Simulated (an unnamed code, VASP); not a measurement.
**MgO2 in VASP and in the unnamed code**

File POSCAR:

```
MgO2
1.0
    1.6047610160      0.9265092046      3.3192799312
   -1.6047610160      0.9265092046      3.3192799312
    0.0000000000     -1.8530184092      3.3192799312
Mg O
1 2
Direct
    0.0000000000      0.0000000000      0.0000000000
    0.4287860000      0.4287860000      0.4287860000
    0.5712140000      0.5712140000      0.5712140000
```

File INCAR.step1:

```
ALGO = Normal
EDIFF = 1E-5
ENCUT = 920
GGA = PE
GGA_COMPAT = F
ISMEAR = 0
LASPH = T
LCHARG = F
LREAL = F
LWAVE = T
NBANDS = 18
NELM = 120
PREC = Accurate
SIGMA = 0.05
```

The input INCAR.step2:

```
ALGO = Normal
EDIFF = 1E-6
ENCUT = 920
GGA_COMPAT = F
ISIF = 2
ISMEAR = 0
ISTART = 1
LASPH = T
LCHARG = T
LELF = T
LMIXTAU = T
LREAL = F
LVHAR = T
LWAVE = F
METAGGA = R2SCAN
NBANDS = 18
NELM = 120
PREC = Accurate
SIGMA = 0.05
```

The input KPOINTS:

```
k-points
0
Gamma
  12 12 12
```

Input for the unnamed code:

```yaml
crystal:
  lattice:
    - [1.604761016, 0.9265092046, 3.3192799312]
    - [-1.604761016, 0.9265092046, 3.3192799312]
    - [0.0, -1.8530184092, 3.3192799312]
  atoms:
    - { symbol: Mg, position: [0.0, 0.0, 0.0] }
    - { symbol: O, position: [0.428786, 0.428786, 0.428786] }
    - { symbol: O, position: [0.571214, 0.571214, 0.571214] }
basis:
  ecutwfc: 500
kpoints:
  mp_grid: { grid: [12, 12, 12] }
hamiltonian:
  xc: r2scan
scf:
  occupations: { method: gaussian, width: 0.05 }
output:
  forces: true
  stress: true
  eigenvalues: true
```

Change from the starting cell: strain +0.000 along x and y, -0.050 along z.

Alike in both runs: task single point; functional r2SCAN; k mesh 12 × 12 × 12; occupations gaussian, width 0.05 eV; no spin polarisation.

|  | VASP | unnamed code |
| --- | --- | --- |
| version | VASP 6.6.1 | unnamed code |
| potentials or method | VASP PAW PBE potentials, release 64 (Mg_sv, O) | scalar-relativistic, plane waves, PAW |
| plane-wave cutoff (eV) | 920 | 500 |
| valence electrons in the cell | 22 | 22 |

The unnamed code gave:

```
gap on the k mesh at the Fermi level (eV)                     : 3.90
least direct gap on the mesh (eV)                             : 4.03
pressure (GPa)                                                : 5.3
traceless stress, the component that is largest in VASP (GPa) : 18.08
rms of the force components (eV/Å)                            : 0.724
```

Problem. Which values does VASP return?

Solution. gap on the k mesh at the Fermi level (eV): 3.89; least direct gap on the mesh (eV): 4.01; pressure (GPa): 6.3; traceless stress, the component that is largest in VASP (GPa): 19.66; rms of the force components (eV/Å): 0.852.

VASP's potentials were made for PBE, not for r2SCAN. Atom by atom the forces differ by 0.128 eV/Å (rms over components). With one functional, cell and mesh, what is left measures potentials, basis and numerics.

How long it took:

- unnamed code: 14 s of wall time on 1 thread of an AMD EPYC (Zen 3), started by `dft run input.yaml --threads 1 --pin off --max-ram 2560MiB --backend cpu --events-out ev --progress --plain --runs-dir out`.

Each run was timed once on a shared host, so it is rough. A time includes anything else that the run computed. The unnamed code was a development build.
